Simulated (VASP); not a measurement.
# WS2 in VASP: notebook

The runs below take WS2 through single point, with PBEsol.

Program: VASP 6.6.1. These are calculated values, not measurements. Logs are shortened: lines on timing, memory, paths and dates and some standing lists are left out, and cuts for length are marked.

## Step 1: The cell of the first run

The cell holds a slab with vacuum, 6 atoms: a = 3.146 Å, b = 3.146 Å, c = 23.567 Å, α = 90.00°, β = 90.00°, γ = 120.00°.

## Step 2: Single point, PBEsol (atom 4 (S) moved +0.075 Å towards its neighbour atom 6 (S) at 3.135 Å)

The input, INCAR:

```
  PREC = Accurate
  ENCUT = 520
  EDIFF = 1E-6
  ISMEAR = 0
  SIGMA = 0.05
  LREAL = False
  LASPH = True
  NELM = 60
  ALGO = Normal
  ISIF = 2
  LWAVE = False
  LCHARG = True
  GGA = PS
  LELF = True
  LVHAR = True
  NBANDS = 35
```

The input, KPOINTS:

```
regular mesh
0
Gamma
  12 12 2
```

The input, POSCAR:

```
WS2
1.0
    3.1458813836      0.0000000000      0.0000000000
   -1.5729406918      2.7244131955      0.0000000000
    0.0000000000      0.0000000000     23.5674572586
W S
2 4
Direct
    0.3333333333      0.6666666667      0.6345758579
    0.6666666667      0.3333333333      0.3654241421
    0.3333333333      0.6666666667      0.2989469828
    0.6666666667      0.3333333333      0.5712317009
    0.3333333333      0.6666666667      0.4319506534
    0.6666666667      0.3333333333      0.7010530172
```

Potentials or basis: VASP PAW PBE potentials, release 64 (W_sv, S).

On the command line:

```sh
$ cat potpaw_PBE.64/W_sv/POTCAR potpaw_PBE.64/S/POTCAR > POTCAR
$ mpirun -np 1 vasp_std > vasp.out
```

OUTCAR:

```text
PREC = Accurate
   ENCUT = 520
   EDIFF = 1E-6
   ISMEAR = 0
   LREAL = False
   LASPH = True
   NELM = 60
   ISIF = 2
   GGA = PS

 ion  position               nearest neighbor table
   1  0.333  0.667  0.635-   4 2.35   4 2.35   4 2.35   6 2.40   6 2.40   6 2.40
   2  0.667  0.333  0.365-   3 2.40   3 2.40   3 2.40   5 2.40   5 2.40   5 2.40
   3  0.333  0.667  0.299-   2 2.40   2 2.40   2 2.40
   4  0.667  0.333  0.571-   1 2.35   1 2.35   1 2.35
   5  0.333  0.667  0.432-   2 2.40   2 2.40   2 2.40
   6  0.667  0.333  0.701-   1 2.40   1 2.40   1 2.40

  LATTYP: Found a hexagonal cell.
 ALAT       =     3.1458813836
 C/A-ratio  =     7.4915276150

  Lattice vectors:

 A1 = (   3.1458813836,   0.0000000000,   0.0000000000)
 A2 = (  -1.5729406918,   2.7244131955,   0.0000000000)
 A3 = (   0.0000000000,   0.0000000000,  23.5674572586)

Analysis of symmetry for initial positions (statically):
=====================================================================
 Subroutine PRICEL returns:
 Original cell was already a primitive cell.

 Routine SETGRP: Setting up the symmetry group for a
 hexagonal supercell.

 Subroutine GETGRP returns: Found  6 space group operations
 (whereof  6 operations were pure point group operations)
 out of a pool of 24 trial point group operations.

The static configuration has the point symmetry C_3v.

Analysis of symmetry for dynamics (positions and initial velocities):
=====================================================================
 Subroutine PRICEL returns:
 Original cell was already a primitive cell.

 Routine SETGRP: Setting up the symmetry group for a
 hexagonal supercell.

 Subroutine GETGRP returns: Found  6 space group operations
 (whereof  6 operations were pure point group operations)
 out of a pool of 24 trial point group operations.

The dynamic configuration has the point symmetry C_3v.

 Subroutine INISYM returns: Found  6 space group operations
 (whereof  6 operations are pure point group operations),
 and found     1 'primitive' translations

----------------------------------------------------------------------------------------

                                     Primitive cell

  volume of cell :     201.9892

  direct lattice vectors                    reciprocal lattice vectors
     3.145881384  0.000000000  0.000000000     0.317875939  0.183525759  0.000000000
    -1.572940692  2.724413195  0.000000000     0.000000000  0.367051518  0.000000000
     0.000000000  0.000000000 23.567457259     0.000000000  0.000000000  0.042431391

  length of vectors
     3.145881384  3.145881384 23.567457259     0.367051518  0.367051518  0.042431391

  position of ions in fractional coordinates (direct lattice)
     0.333333333  0.666666667  0.634575858
     0.666666667  0.333333333  0.365424142
     0.333333333  0.666666667  0.298946983
     0.666666667  0.333333333  0.571231701
     0.333333333  0.666666667  0.431950653
     0.666666667  0.333333333  0.701053017

  ion indices of the primitive-cell ions
   primitive index   ion index
                 1           1
                 2           2
                 3           3
                 4           4
                 5           5
                 6           6

----------------------------------------------------------------------------------------

 KPOINTS: regular mesh

Automatic generation of k-mesh.
 Grid dimensions read from file:
 generate k-points for:   12   12    2

 Generating k-lattice:

  Cartesian coordinates                     Fractional coordinates (reciprocal lattice)
     0.026489662  0.015293813  0.000000000     0.083333333  0.000000000  0.000000000
     0.000000000  0.030587627  0.000000000     0.000000000  0.083333333  0.000000000
     0.000000000  0.000000000  0.021215696     0.000000000  0.000000000  0.500000000

  Length of vectors
     0.030587627  0.030587627  0.021215696

  Shift w.r.t. Gamma in fractional coordinates (k-lattice)
     0.000000000  0.000000000  0.000000000

 Subroutine IBZKPT returns following result:
 ===========================================

 Found     38 irreducible k-points:

 Following reciprocal coordinates:
            Coordinates               Weight
  0.000000  0.000000  0.000000      1.000000
  0.083333  0.000000  0.000000      6.000000
  0.166667  0.000000  0.000000      6.000000
  0.250000 -0.000000  0.000000      6.000000
  0.333333  0.000000  0.000000      6.000000
  0.416667  0.000000  0.000000      6.000000
[... 16 lines left out ...]
  0.250000 -0.000000  0.500000      6.000000
  0.333333  0.000000  0.500000      6.000000
 [... further k-points ...]
   k-points           NKPTS =     38   k-points in BZ     NKDIM =     38   number of bands    NBANDS=     35
   number of dos      NEDOS =    301   number of ions     NIONS =      6
   total plane-waves  NPLWV = 103680
   dimension x,y,z NGX =    24 NGY =   24 NGZ =  180
   dimension x,y,z NGXF=    48 NGYF=   48 NGZF=  360
   ions per type =               2   4
   NGX,Y,Z   is equivalent  to a cutoff of  12.68, 12.68, 12.70 a.u.
   NGXF,Y,Z  is equivalent  to a cutoff of  25.37, 25.37, 25.39 a.u.
 SYSTEM =  unknown system
   PREC   = accura    normal or accurate (medium, high low for compatibility)
   ISTART =      0    job   : 0-new  1-cont  2-samecut
   ICHARG =      2    charge: 1-file 2-atom 10-const
   ISPIN  =      1    spin polarized calculation?
   LNONCOLLINEAR =      F non collinear calculations
   LSORBIT =      F    spin-orbit coupling
   LASPH  =      T    aspherical Exc in radial PAW
   ENCUT  =  520.0 eV  38.22 Ry    6.18 a.u.   5.85  5.85 43.82*2*pi/ulx,y,z
   NELM   =     60;   NELMIN=  2; NELMDL= -5     # of ELM steps
   EDIFF  = 0.1E-05   stopping-criterion for ELM
   LREAL  =      F    real-space projection
   EDIFFG = 0.1E-04   stopping-criterion for IOM
   NSW    =      0    number of steps for IOM
   IBRION =     -1    ionic relax: 0-MD 1-quasi-New 2-CG
   NFREE  =      0    steps in history (QN), initial steepest desc. (CG)
   ISIF   =      2    stress and relaxation
   ISYM   =      2    0-nonsym 1-usesym 2-fastsym
   POTIM  = 0.5000    time-step for ionic-motion
   TEBEG  =    0.0;   TEEND  =   0.0 temperature during run
   PSTRESS=    0.0 pullay stress
   NELECT =      52.0000    total number of electrons
   NUPDOWN=      -1.0000    fix difference up-down
   EMIN   =  10.00;   EMAX   =-10.00  energy-range for DOS
   EFERMI =   0.00;   METHOD = LEGACY
   ISMEAR =     0;   SIGMA  =   0.05  broadening in eV -4-tet -1-fermi 0-gaus
   EFERMI_NEDOS =   21; number of points for ismear=-14 and -15
   IALGO  =     38    algorithm
   IMIX   =      4    mixing-type and parameters
     AMIX     =   0.40;   BMIX     =  1.00
     AMIX_MAG =   1.60;   BMIX_MAG =  1.00
  volume/ion in A,a.u.               =      33.66       227.18
  Fermi-wavevector in a.u.,A,eV,Ry     =   1.041438  1.968032 14.756774  1.084592
  Thomas-Fermi vector in A             =   2.176058
   LORBIT       =      0    0 simple, 1 ext, 2 COOP (PROOUT), +10 PAW based schemes
   GGA     = PS    functional components
   LHFCALC =     F    Hartree Fock is set to
   AEXX    =    0.0000 exact exchange contribution
   IVDW    =     0    specifies the selected vdW correction
   LEPSILON=     F    determine dielectric tensor
   LRPA    =     F    only Hartree local field effects (RPA)
 non-spin polarized calculation
 Gauss-broadening in eV      SIGMA  =   0.05
  energy-cutoff  :      520.00
  volume of cell :      201.99
 maximum number of plane-waves:      5476
 NGX is ok and might be reduce to    24

 number of electron      51.9999988 magnetization

 Free energy of the ion-electron system (eV)
  ---------------------------------------------------
  ext. energy  EPLUGINS =         0.00000000
  ---------------------------------------------------
  free energy    TOTEN  =       -50.46794782 eV

  energy without entropy =      -50.46794782  energy(sigma->0) =      -50.46794782

 E-fermi :   1.5514     XC(G=0):  -6.2444

 val. band max:        1.2297373667   @ k =   0.0000   0.0000   0.5000
 cond. band min:       2.6001853439   @ k =   0.3333   0.3333   0.5000
 fundamental gap:      1.3704479772
 Fermi energy:         1.5514190376

 k-point     1 :       0.0000    0.0000    0.0000
  band No.  band energies     occupation
      1     -73.0568      2.00000
      2     -73.0281      2.00000
      3     -37.3553      2.00000
      4     -37.3064      2.00000
      5     -37.1709      2.00000
      6     -37.1709      2.00000
[... 27 lines left out ...]
     34       4.1605      0.00000
     35       5.9893      0.00000

 k-point     2 :       0.0833    0.0000    0.0000
  band No.  band energies     occupation
      1     -73.0555      2.00000
      2     -73.0268      2.00000
      3     -37.3504      2.00000
      4     -37.3017      2.00000
      5     -37.1978      2.00000
      6     -37.1771      2.00000
[... 27 lines left out ...]
     34       4.1665      0.00000
     35       6.2441      0.00000

 k-point     3 :       0.1667    0.0000    0.0000
  band No.  band energies     occupation
      1     -73.0517      2.00000
      2     -73.0231      2.00000
      3     -37.3370      2.00000
      4     -37.2888      2.00000
      5     -37.2706      2.00000
      6     -37.2089      2.00000
[... 27 lines left out ...]
     34       4.6328      0.00000
     35       6.6923      0.00000

 k-point     4 :       0.2500   -0.0000    0.0000
  band No.  band energies     occupation
      1     -73.0466      2.00000
      2     -73.0181      2.00000
      3     -37.3688      2.00000
      4     -37.3184      2.00000
      5     -37.3044      2.00000
      6     -37.2710      2.00000
[... 27 lines left out ...]
     34       5.1937      0.00000
     35       7.3132      0.00000

 k-point     5 :       0.3333    0.0000    0.0000
  band No.  band energies     occupation
      1     -73.0416      2.00000
      2     -73.0131      2.00000
      3     -37.4652      2.00000
      4     -37.3983      2.00000
      5     -37.3000      2.00000
      6     -37.2532      2.00000
[... 638 lines left out ...]
 k-point    22 :       0.1667    0.0000    0.5000
  band No.  band energies     occupation
      1     -73.0517      2.00000
      2     -73.0231      2.00000
      3     -37.3370      2.00000
      4     -37.2888      2.00000
      5     -37.2706      2.00000
      6     -37.2090      2.00000
[... 27 lines left out ...]
     34       4.6328      0.00000
     35       6.6922      0.00000

 k-point    23 :       0.2500   -0.0000    0.5000
  band No.  band energies     occupation
      1     -73.0466      2.00000
      2     -73.0181      2.00000
      3     -37.3688      2.00000
      4     -37.3184      2.00000
      5     -37.3044      2.00000
      6     -37.2710      2.00000
[... 27 lines left out ...]
     34       5.1937      0.00000
     35       7.3061      0.00000

 k-point    24 :       0.3333    0.0000    0.5000
  band No.  band energies     occupation
      1     -73.0416      2.00000
      2     -73.0132      2.00000
      3     -37.4652      2.00000
      4     -37.3983      2.00000
      5     -37.3000      2.00000
      6     -37.2533      2.00000
[... 27 lines left out ...]
     34       5.6069      0.00000
     35       7.4675      0.00000

 [... further k-points ...]

------------------------ aborting loop because EDIFF is reached ----------------------------------------

  FORCE on cell =-STRESS in cart. coord.  units (eV):
  Direction    XX          YY          ZZ          XY          YZ          ZX
  --------------------------------------------------------------------------------------
  -------------------------------------------------------------------------------------
  Total        1.0708261      1.0708261      2.5301831      0.0000000      0.0000000      0.0000000
  in kB        8.4937896      8.4937896     20.0694044      0.0000000      0.0000000      0.0000000
  external PRESSURE =      12.3523279 kB  Pullay stress =       0.0000000 kB

 VOLUME and BASIS-vectors are now :
 -----------------------------------------------------------------------------
  energy-cutoff  :      520.00
  volume of cell :      201.99
      direct lattice vectors                 reciprocal lattice vectors
     3.145881384  0.000000000  0.000000000     0.317875939  0.183525759  0.000000000
    -1.572940692  2.724413195  0.000000000     0.000000000  0.367051518  0.000000000
     0.000000000  0.000000000 23.567457259     0.000000000  0.000000000  0.042431391

 POSITION                                       TOTAL-FORCE (eV/Angst)
 -----------------------------------------------------------------------------------
     -0.00000      1.81628     14.95534        -0.000000     -0.000000      1.350532
      1.57294      0.90814      8.61212         0.000000      0.000000      0.000829
     -0.00000      1.81628      7.04542        -0.000000      0.000000     -0.020452
      1.57294      0.90814     13.46248         0.000000      0.000000     -1.526698
     -0.00000      1.81628     10.17998         0.000000      0.000000      0.024487
      1.57294      0.90814     16.52204        -0.000000      0.000000      0.171302
 -----------------------------------------------------------------------------------
    total drift:                               -0.000000      0.000000      0.000163

  FREE ENERGIE OF THE ION-ELECTRON SYSTEM (eV)
  ---------------------------------------------------
  free  energy   TOTEN  =       -50.4679478170 eV

  energy  without entropy=      -50.4679478170  energy(sigma->0) =      -50.46794782
```

It took 9.9 min on 1 thread of Intel Xeon 8259CL, shared host; peak memory 0.44 GiB.

What came out:

* Free energy: -50.4679 eV
* Largest force: 1.527 eV/Å
* Band gap on the k mesh: 1.37 eV (least direct gap 1.72 eV)

Forces in eV/Å, atoms in the order of the input:
```
W    0.000  0.000  1.351
W    0.000  0.000  0.001
S    0.000  0.000 -0.020
S    0.000  0.000 -1.527
S    0.000  0.000  0.024
S    0.000  0.000  0.171
```

Caveat: the cell differs from its parent crystal (atom 4 (S) moved +0.075 Å towards its neighbour atom 6 (S) at 3.135 Å); there is no dipole correction, which matters where the two faces differ; the PAW data sets were made with another functional, which shifts forces and pressure a little; spin-orbit coupling is left out, which moves the levels of the heavy elements.

## Step 3: Single point, PBEsol (atom 4 (S) moved -0.225 Å towards its neighbour atom 6 (S) at 3.135 Å)

The input, INCAR:

```
SYSTEM = WS2
PREC     = Accurate       ! precision mode
ENCUT    = 520            ! plane-wave cutoff, eV
EDIFF    = 1E-6           ! SCF threshold, eV
ISMEAR   = 0              ! smearing method
SIGMA    = 0.05           ! smearing width, eV
LREAL    = .False.        ! projectors in reciprocal space
LASPH    = .True.         ! aspherical terms in the spheres
NELM     = 100            ! most SCF steps
ALGO     = Normal         ! electronic algorithm
ISIF     = 2              ! what is computed and relaxed
LWAVE    = .False.        ! write WAVECAR
LCHARG   = .False.        ! write CHGCAR
GGA      = PS             ! functional
NBANDS   = 35             ! bands
```

The input, KPOINTS:

```
Automatic mesh
0
Gamma
  12 12 2
  0 0 0
```

POSCAR: that of step 2 with these lines changed.

```diff
@@ -11,3 +11,3 @@
     0.3333333333      0.6666666667      0.2989469828
-    0.6666666667      0.3333333333      0.5712317009
+    0.6666666667      0.3333333333      0.5585022836
     0.3333333333      0.6666666667      0.4319506534
```

Potentials or basis: VASP PAW PBE potentials, release 64 (W_sv, S).

On the command line:

```sh
$ cat potpaw_PBE.64/W_sv/POTCAR potpaw_PBE.64/S/POTCAR > POTCAR
$ mpirun -np 1 vasp_std > vasp.out
```

Run time: 10 min. Hardware: 1 thread of Intel Xeon 8259CL, shared host; peak memory 0.44 GiB.

Results (log left out):

| Property | Result |
| --- | --- |
| Free energy | -50.1352 eV |
| Largest force | 3.159 eV/Å |
| Band gap on the k mesh | 1.36 eV (least direct gap 1.79 eV) |

Forces on the atoms (eV/Å):
```
W    0.000  0.000 -2.811
W    0.000  0.000 -0.011
S    0.000  0.000 -0.023
S    0.000  0.000  3.159
S    0.000  0.000  0.002
S    0.000  0.000 -0.316
```

Levels at points of the mesh, in eV from the valence-band top:
```
           k point  band 22  band 23  band 24  band 25  band 26  band 27  band 28  band 29  band 30  band 31
(0.00, 0.00, 0.00)    -1.77    -0.99    -0.99    -0.53     0.00     2.50     2.50     2.79     2.79     2.96
(0.50, 0.00, 0.00)    -2.38    -1.40    -1.18    -1.03    -0.84     2.81     2.99     3.02     3.24     3.56
(0.00, 0.00, 0.50)    -1.77    -0.99    -0.99    -0.53     0.00     2.50     2.50     2.79     2.79     2.96
(0.50, 0.00, 0.50)    -2.38    -1.40    -1.18    -1.03    -0.84     2.81     2.99     3.02     3.24     3.56
```

Caveat: the cell differs from its parent crystal (atom 4 (S) moved -0.225 Å towards its neighbour atom 6 (S) at 3.135 Å); there is no dipole correction, which matters where the two faces differ; the PAW data sets were made with another functional, which shifts forces and pressure a little; spin-orbit coupling is left out, which moves the levels of the heavy elements.

## Step 4: Single point, PBEsol (atom 4 (S) moved +0.150 Å towards its neighbour atom 6 (S) at 3.135 Å)

The input, INCAR:

```
SYSTEM = WS2
  PREC = Accurate
  ENCUT = 520
  EDIFF = 1E-7
  ISMEAR = 0
  SIGMA = 0.05
  LREAL = .FALSE.
  LASPH = .TRUE.
  NELM = 80
  ALGO = Normal
  ISIF = 2
  LWAVE = .FALSE.
  LCHARG = .FALSE.
  GGA = PS
  NBANDS = 35
```

The input, KPOINTS:

```
regular mesh
0
G
  12 12 2
  0 0 0
```

POSCAR: that of step 3 with these lines changed.

```diff
@@ -11,3 +11,3 @@
     0.3333333333      0.6666666667      0.2989469828
-    0.6666666667      0.3333333333      0.5585022836
+    0.6666666667      0.3333333333      0.5744140553
     0.3333333333      0.6666666667      0.4319506534
```

On the command line:

```sh
$ cat potpaw_PBE.64/W_sv/POTCAR potpaw_PBE.64/S/POTCAR > POTCAR
$ mpirun -np 1 vasp_std > vasp.out
```

It took 10 min on 1 thread of Intel Xeon 8259CL, shared host; peak memory 0.44 GiB.

The run converged. Its results:

- Free energy: -50.2898 eV
- Largest force: 3.262 eV/Å
- Band gap on the k mesh: 1.00 eV (least direct gap 1.46 eV)

Forces in eV/Å, atoms in the order of the input:
```
W    0.000  0.000  2.897
W    0.000  0.000  0.003
S    0.000  0.000 -0.020
S    0.000  0.000 -3.262
S    0.000  0.000  0.028
S    0.000  0.000  0.355
```

Levels at points of the mesh, in eV from the valence-band top:
| k point | band 24 | band 25 | band 26 | band 27 | band 28 | band 29 |
| --- | --- | --- | --- | --- | --- | --- |
| (0.00, 0.00, 0.00) | -2.03 | -0.74 | 0.00 | 2.25 | 2.25 | 2.52 |
| (0.50, 0.00, 0.00) | -1.65 | -1.56 | -1.43 | 2.27 | 2.54 | 2.79 |
| (0.00, 0.00, 0.50) | -2.03 | -0.74 | 0.00 | 2.25 | 2.25 | 2.52 |
| (0.50, 0.00, 0.50) | -1.65 | -1.56 | -1.43 | 2.27 | 2.54 | 2.79 |

Caveat: the cell differs from its parent crystal (atom 4 (S) moved +0.150 Å towards its neighbour atom 6 (S) at 3.135 Å); there is no dipole correction, which matters where the two faces differ; the PAW data sets were made with another functional, which shifts forces and pressure a little; spin-orbit coupling is left out, which moves the levels of the heavy elements.

## Step 5: Summary

| cell | gap on the mesh (eV) | largest force (eV/Å) |
| --- | --- | --- |
| as given, atomic positions A | 1.37 | 1.53 |
| as given, atomic positions B | 1.36 | 3.16 |
| as given, atomic positions C | 1.00 | 3.26 |

Alike in all rows: task single point; level PBEsol; potentials or basis VASP PAW PBE potentials, release 64 (W_sv, S); no spin polarisation; k mesh 12 × 12 × 2; cutoff (eV) 520; smearing gaussian 0.05 eV.

Caveats: there is no dipole correction, which matters where the two faces differ; the PAW data sets were made with another functional, which shifts forces and pressure a little; spin-orbit coupling is left out, which moves the levels of the heavy elements.

Absolute energies hang on the potentials; compare differences alone.
